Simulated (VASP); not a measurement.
## CsZn4AsP2 (a cell with a defect): single point with r2SCAN

Crystal: CsZn4AsP2 (a cell with a defect).

```
Cs As P Zn
1.0
     4.15287   -0.00991    0.02701
    -0.00991    4.07588    0.09239
     0.06832    0.23368   10.63874
Cs As P Zn
1 1 2 4
Direct
  0.98754 0.98726 0.49899
  0.52144 0.49287 0.28691
  0.51897 0.49725 0.72322
  0.99135 0.97248 0.00260
  0.97354 0.47974 0.17026
  0.52377 0.03579 0.15502
  0.99407 0.49856 0.84831
  0.48180 0.00696 0.84064
```

```json
{
 "Program": "VASP 6.6.1",
 "Task": "single point",
 "Functional": "r2SCAN",
 "Potentials or basis": "VASP PAW PBE potentials, release 64 (Cs_sv, As, P, Zn)",
 "Cutoff": "440 eV",
 "k mesh": "4 × 5 × 2, shifted",
 "Occupations": "fermi-dirac, width 0.0828 eV",
 "Spin": "no spin polarisation"
}
```

The pressure is -0.6 GPa. The largest force is 2.482 eV/Å and the band gap on the k mesh is 0.88 eV.

Forces on the atoms (eV/Å):
```
Cs   0.156 -0.018  0.265
As  -1.765  0.582  0.891
P   -0.351  0.534  0.336
P    0.108  0.120  0.040
Zn   2.044  0.315 -1.372
Zn  -0.494 -0.979 -0.719
Zn   0.248 -0.032  0.226
Zn   0.054 -0.521  0.332
```

Stress tensor (GPa, compression positive):
```
 0.08  0.41 -1.55
 0.41 -0.20 -0.72
-1.55 -0.72 -1.75
```

Levels at points of the mesh, in eV from the valence-band top:
| k point | band 33 | band 34 | band 35 | band 36 | band 37 | band 38 | band 39 | band 40 |
| --- | --- | --- | --- | --- | --- | --- | --- | --- |
| (0.00, 0.50, 0.00) | -1.05 | -0.88 | -0.77 | -0.67 | 1.51 | 1.91 | 2.98 | 3.17 |
| (0.50, 0.50, 0.00) | -2.77 | -2.57 | -2.47 | -1.81 | 0.88 | 1.53 | 1.65 | 2.69 |
| (0.00, 0.50, 0.50) | -1.02 | -0.91 | -0.77 | -0.71 | 1.80 | 2.23 | 2.68 | 3.35 |
| (0.50, 0.50, 0.50) | -2.82 | -2.77 | -2.39 | -2.13 | 1.23 | 1.97 | 2.09 | 3.28 |

Run time: 15 min on 1 thread of Intel Xeon 8259CL, with other jobs on the host, peak memory 0.34 GiB.

Caveat: the PAW data sets were made with another functional, which shifts forces and pressure a little; spin-orbit coupling is left out, which moves the levels of the heavy elements.
